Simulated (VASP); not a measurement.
# Cd3O (Fm-3m) in VASP: single point with PBE

Aim: the single point of Cd3O with PBE.

All numbers are computed with VASP 6.6.1; they aren't measurements. Logs are shortened: lines on timing, memory, paths and dates and some standing lists are left out, and cuts for length are marked.

**1. The cell of the first run**

Symmetry: Fm-3m, No. 225, cubic system. The conventional cell has a = 6.715 Å, b = 6.715 Å, c = 6.715 Å, α = 90.00°, β = 90.00°, γ = 90.00°. Within 3.8 Å of Cd (site symmetry m-3m) lie 8 Cd at 2.91 Å and 6 O at 3.36 Å. Cd (site symmetry -43m) has 10 Cd at 2.91 to 3.36 Å and 4 O at 2.91 Å within 3.8 Å. Within 3.8 Å of O (site symmetry m-3m) lie 14 Cd at 2.91 to 3.36 Å.

The cell was generated, and may not be a known phase.

**2. Single point, PBE**

Contents of INCAR:

```
SYSTEM = Cd3O
PREC = Accurate
ENCUT = 600
EDIFF = 1E-6
ISMEAR = 0
SIGMA = 0.2
LREAL = .False.
LASPH = .True.
NELM = 120
ALGO = Normal
ISIF = 2
LWAVE = .False.
LCHARG = .False.
GGA = PE
NBANDS = 29
GGA_COMPAT = .False.
```

Contents of KPOINTS:

```
Automatic mesh
0
Gamma
  5 5 5
  0 0 0
```

Contents of POSCAR:

```
Cd3O
1.0
    0.0000000000      3.3577014557      3.3577014557
    3.3577014557      0.0000000000      3.3577014557
    3.3577014557      3.3577014557      0.0000000000
Cd O
3 1
Direct
    0.0000000000      0.0000000000      0.0000000000
    0.2500000000      0.2500000000      0.2500000000
    0.7500000000      0.7500000000      0.7500000000
    0.5000000000      0.5000000000      0.5000000000
```

Potentials or basis: VASP PAW PBE potentials, release 64 (Cd, O).

Command:

```bash
$ cat potpaw_PBE.64/Cd/POTCAR potpaw_PBE.64/O/POTCAR > POTCAR
$ mpirun -np 1 vasp_std > vasp.out
```

OUTCAR:

```text
SYSTEM = Cd3O
   PREC = Accurate
   ENCUT = 600
   EDIFF = 1E-6
   ISMEAR = 0
   LREAL = .False.
   LASPH = .True.
   NELM = 120
   ISIF = 2
   GGA = PE

 ion  position               nearest neighbor table
   1  0.000  0.000  0.000-   2 2.91   3 2.91   3 2.91   3 2.91   3 2.91   2 2.91   2 2.91   2 2.91

   2  0.250  0.250  0.250-   1 2.91   1 2.91   1 2.91   1 2.91   3 3.36   3 3.36   3 3.36   3 3.36
                             3 3.36   3 3.36
   3  0.750  0.750  0.750-   1 2.91   1 2.91   1 2.91   1 2.91   2 3.36   2 3.36   2 3.36   2 3.36
                             2 3.36   2 3.36
   4  0.500  0.500  0.500-

  LATTYP: Found a face centered cubic cell.
 ALAT       =     6.7154029114

  Lattice vectors:

 A1 = (   0.0000000000,   3.3577014557,   3.3577014557)
 A2 = (   3.3577014557,   0.0000000000,   3.3577014557)
 A3 = (   3.3577014557,   3.3577014557,   0.0000000000)

Analysis of symmetry for initial positions (statically):
=====================================================================
 Subroutine PRICEL returns:
 Original cell was already a primitive cell.

 Routine SETGRP: Setting up the symmetry group for a
 face centered cubic supercell.

 Subroutine GETGRP returns: Found 48 space group operations
 (whereof 48 operations were pure point group operations)
 out of a pool of 48 trial point group operations.

The static configuration has the point symmetry O_h .

Analysis of symmetry for dynamics (positions and initial velocities):
=====================================================================
 Subroutine PRICEL returns:
 Original cell was already a primitive cell.

 Routine SETGRP: Setting up the symmetry group for a
 face centered cubic supercell.

 Subroutine GETGRP returns: Found 48 space group operations
 (whereof 48 operations were pure point group operations)
 out of a pool of 48 trial point group operations.

The dynamic configuration has the point symmetry O_h .

 Subroutine INISYM returns: Found 48 space group operations
 (whereof 48 operations are pure point group operations),
 and found     1 'primitive' translations

----------------------------------------------------------------------------------------

                                     Primitive cell

  volume of cell :      75.7105

[... 75 lines left out ...]
   ENCUT  =  600.0 eV  44.10 Ry    6.64 a.u.   9.48  9.48  9.48*2*pi/ulx,y,z
   NELM   =    120;   NELMIN=  2; NELMDL= -5     # of ELM steps
   EDIFF  = 0.1E-05   stopping-criterion for ELM
   LREAL  =      F    real-space projection
   EDIFFG = 0.1E-04   stopping-criterion for IOM
   NSW    =      0    number of steps for IOM
   IBRION =     -1    ionic relax: 0-MD 1-quasi-New 2-CG
   NFREE  =      0    steps in history (QN), initial steepest desc. (CG)
   ISIF   =      2    stress and relaxation
   ISYM   =      2    0-nonsym 1-usesym 2-fastsym
   POTIM  = 0.5000    time-step for ionic-motion
   TEBEG  =    0.0;   TEEND  =   0.0 temperature during run
   PSTRESS=    0.0 pullay stress
   NELECT =      42.0000    total number of electrons
   NUPDOWN=      -1.0000    fix difference up-down
   EMIN   =  10.00;   EMAX   =-10.00  energy-range for DOS
   EFERMI =   0.00;   METHOD = LEGACY
   ISMEAR =     0;   SIGMA  =   0.20  broadening in eV -4-tet -1-fermi 0-gaus
   EFERMI_NEDOS =   21; number of points for ismear=-14 and -15
   IALGO  =     38    algorithm
   IMIX   =      4    mixing-type and parameters
     AMIX     =   0.40;   BMIX     =  1.00
     AMIX_MAG =   1.60;   BMIX_MAG =  1.00
  volume/ion in A,a.u.               =      18.93       127.73
  Fermi-wavevector in a.u.,A,eV,Ry     =   1.345156  2.541975 24.618974  1.809444
  Thomas-Fermi vector in A             =   2.473091
   LORBIT       =      0    0 simple, 1 ext, 2 COOP (PROOUT), +10 PAW based schemes
   GGA     = PE    functional components
   LHFCALC =     F    Hartree Fock is set to
   AEXX    =    0.0000 exact exchange contribution
   IVDW    =     0    specifies the selected vdW correction
   LEPSILON=     F    determine dielectric tensor
   LRPA    =     F    only Hartree local field effects (RPA)
 non-spin polarized calculation
 Gauss-broadening in eV      SIGMA  =   0.20
  energy-cutoff  :      600.00
  volume of cell :       75.71
 maximum number of plane-waves:      2565
 NGX is ok and might be reduce to    40

 number of electron      42.0000007 magnetization

 Free energy of the ion-electron system (eV)
  ---------------------------------------------------
  ext. energy  EPLUGINS =         0.00000000
  ---------------------------------------------------
  free energy    TOTEN  =        -6.62023665 eV

  energy without entropy =       -6.55555078  energy(sigma->0) =       -6.58789371

 E-fermi :   2.2526     XC(G=0): -10.8502

 val. band max:        2.2500827844   @ k =  -0.4000   0.4000   0.2000
 cond. band min:       2.2768073956   @ k =  -0.4000   0.4000   0.0000
 fundamental gap:      0.0267246112
 Fermi energy:         2.2526327729

 k-point     1 :       0.0000    0.0000    0.0000
  band No.  band energies     occupation
      1     -14.2123      2.00000
      2      -7.2605      2.00000
      3      -7.2605      2.00000
      4      -7.0373      2.00000
      5      -7.0373      2.00000
      6      -7.0373      2.00000
[... 309 lines left out ...]
     28      11.4642      0.00000
     29      12.1729      0.00000

------------------------ aborting loop because EDIFF is reached ----------------------------------------

  FORCE on cell =-STRESS in cart. coord.  units (eV):
  Direction    XX          YY          ZZ          XY          YZ          ZX
  --------------------------------------------------------------------------------------
  -------------------------------------------------------------------------------------
  Total        0.0052516      0.0052516      0.0052516     -0.0000000      0.0000000     -0.0000000
  in kB        0.1111346      0.1111346      0.1111346     -0.0000000      0.0000000     -0.0000000
  external PRESSURE =       0.1111346 kB  Pullay stress =       0.0000000 kB

 VOLUME and BASIS-vectors are now :
 -----------------------------------------------------------------------------
  energy-cutoff  :      600.00
  volume of cell :       75.71
      direct lattice vectors                 reciprocal lattice vectors
     0.000000000  3.357701456  3.357701456    -0.148911393  0.148911393  0.148911393
     3.357701456  0.000000000  3.357701456     0.148911393 -0.148911393  0.148911393
     3.357701456  3.357701456  0.000000000     0.148911393  0.148911393 -0.148911393

 POSITION                                       TOTAL-FORCE (eV/Angst)
 -----------------------------------------------------------------------------------
      0.00000      0.00000      0.00000        -0.000000     -0.000000     -0.000000
      1.67885      1.67885      1.67885         0.000000     -0.000000     -0.000000
      5.03655      5.03655      5.03655         0.000000      0.000000      0.000000
      3.35770      3.35770      3.35770        -0.000000     -0.000000     -0.000000
 -----------------------------------------------------------------------------------
    total drift:                               -0.000000      0.000000      0.000000

  FREE ENERGIE OF THE ION-ELECTRON SYSTEM (eV)
  ---------------------------------------------------
  free  energy   TOTEN  =        -6.6202366511 eV

  energy  without entropy=       -6.5555507765  energy(sigma->0) =       -6.58789371
```

OSZICAR:

```text
N       E                     dE             d eps       ncg     rms          rms(c)
DAV:   1     0.365671674748E+03    0.36567E+03   -0.24661E+04   588   0.163E+03
DAV:   2     0.711250917813E+01   -0.35856E+03   -0.34317E+03   633   0.408E+02
DAV:   3    -0.106043063604E+02   -0.17717E+02   -0.17563E+02   655   0.935E+01
DAV:   4    -0.107056378925E+02   -0.10133E+00   -0.10130E+00   610   0.663E+00
DAV:   5    -0.107059373204E+02   -0.29943E-03   -0.29943E-03   665   0.321E-01    0.116E+01
DAV:   6    -0.921319671343E+01    0.14927E+01   -0.59177E+01   798   0.367E+01    0.165E+01
DAV:   7    -0.684457445926E+01    0.23686E+01   -0.23612E+01   684   0.128E+01    0.386E+00
DAV:   8    -0.666552321795E+01    0.17905E+00   -0.23413E+00   621   0.502E+00    0.307E+00
DAV:   9    -0.662112629127E+01    0.44397E-01   -0.37323E-01   620   0.277E+00    0.484E-01
DAV:  10    -0.662061369974E+01    0.51259E-03   -0.36360E-02   620   0.114E+00    0.225E-01
DAV:  11    -0.662018527269E+01    0.42843E-03   -0.25637E-03   605   0.217E-01    0.812E-02
DAV:  12    -0.662027888042E+01   -0.93608E-04   -0.11644E-03   605   0.131E-01    0.543E-02
DAV:  13    -0.662023605486E+01    0.42826E-04   -0.27429E-04   623   0.685E-02    0.108E-02
DAV:  14    -0.662023861929E+01   -0.25644E-05   -0.10375E-05   515   0.196E-02    0.121E-02
DAV:  15    -0.662023666085E+01    0.19584E-05   -0.12023E-05   470   0.158E-02    0.165E-03
DAV:  16    -0.662023665113E+01    0.97189E-08   -0.25156E-07   290   0.358E-03
   1 F= -.66202367E+01 E0= -.65878937E+01  d E =-.646859E-01
```

stdout:

```text
POSCAR found type information on POSCAR CdO
 POSCAR found :  2 types and       4 ions
 scaLAPACK will be used
 LDA part: xc-table for (Slater+PW92), standard interpolation
 POSCAR, INCAR and KPOINTS ok, starting setup
 FFT: planning ... GRIDC
 FFT: planning ... GRID_SOFT
 FFT: planning ... GRID
 WAVECAR not read
 entering main loop
```

It took 34 s on 1 thread of Intel Xeon 8481C, shared host; peak memory 0.25 GiB.

Results:

```
Free energy            : -6.6202 eV
Pressure               : 0.0 GPa
Band gap on the k mesh : zero (bands 21 and 22 overlap by 2.76 eV)
```

The gap in the log of VASP goes by the Fermi energy; the results here count the filled bands.